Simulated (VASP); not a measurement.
**Mg2O: relaxation of cell and atoms with PBE**

Mg2O:

```
Mg O
1.0
     5.00000    0.00000    0.00000
     0.00000    5.00000    0.00000
     0.00000    0.00000    3.30000
Mg O
4 2
Cartesian
  4.0000 1.0000 1.6500
  1.0000 4.0000 1.6500
  1.5000 1.5000 0.0000
  3.5000 3.5000 0.0000
  2.5000 2.5000 1.6500
  0.0000 0.0000 0.0000
```

```yaml
Program: VASP 6.6.1
Task: relaxation of cell and atoms
Functional: PBE
Potentials_or_basis: VASP PAW PBE potentials, release 64 (Mg, O)
Cutoff: 600 eV
k_mesh: 3 × 3 × 5
Occupations: gaussian, width 0.2 eV
Spin: no spin polarisation
Dipole_correction: no
Further_INCAR_settings: ALGO = Normal; EDIFF = 1e-07; IBRION = 2; EDIFFG = -0.08; NSW = 36; ISIF = 3
```

* Relaxed volume: 14.35 Å³/atom
* Relaxed cell: a = 5.256 Å, b = 5.256 Å, c = 3.116 Å, α = 90.00°, β = 90.00°, γ = 90.00°
* Space group after relaxing (to 0.1 Å): P4_2/mnm (No. 136)
* Energy gained by relaxing: 59.3 meV/atom
* Ionic steps: 4
* Pressure after relaxing: -0.4 GPa
* Largest force after relaxing: 0.011 eV/Å
* Band gap on the k mesh: zero (bands 10 and 11 overlap by 0.26 eV)

Forces in eV/Å, atoms in the order of the input:
```
Mg  -0.008  0.008  0.000
Mg   0.008 -0.008  0.000
Mg  -0.008 -0.008  0.000
Mg   0.008  0.008  0.000
O    0.000  0.000  0.000
O    0.000  0.000  0.000
```

Stress tensor (GPa, compression positive):
```
-0.47  0.00  0.00
 0.00 -0.47  0.00
 0.00  0.00 -0.24
```

Step by step:
| step | energy change (eV) | largest force (eV/Å) | pressure (GPa) | volume (Å³) |
| --- | --- | --- | --- | --- |
| 1 | 0.0000 | 0.5326 | 3.96 | 82.50 |
| 2 | -0.2960 | 0.1919 | -0.49 | 86.52 |
| 3 | -0.3291 | 0.0481 | -2.24 | 88.43 |
| 4 | -0.3559 | 0.0113 | -0.40 | 86.09 |

Final structure:
```xyz
6
Lattice="5.2562 0.0000 0.0000 0.0000 5.2562 0.0000 0.0000 0.0000 3.1163" Properties=species:S:1:pos:R:3 pbc="T T T"
Mg    4.1729    1.0833    1.5581
Mg    1.0833    4.1729    1.5581
Mg    1.5448    1.5448    3.1163
Mg    3.7114    3.7114    0.0000
O     2.6281    2.6281    1.5581
O     0.0000    0.0000    0.0000
```

Levels at points of the mesh, in eV from the Fermi level:
```csv
k point,band 7,band 8,band 9,band 10,band 11,band 12,band 13,band 14
"(0.00, 0.00, 0.00)",-4.79,-4.45,-4.40,-2.22,2.23,2.55,2.55,5.16
```

Run time: 52 s on 1 thread of Intel Xeon 8481C (shared host), peak memory 0.21 GiB.

Caveat: the k points lie up to 0.40 Å⁻¹ apart in the final cell; semilocal functionals underestimate gaps, and a narrow one can read as zero.
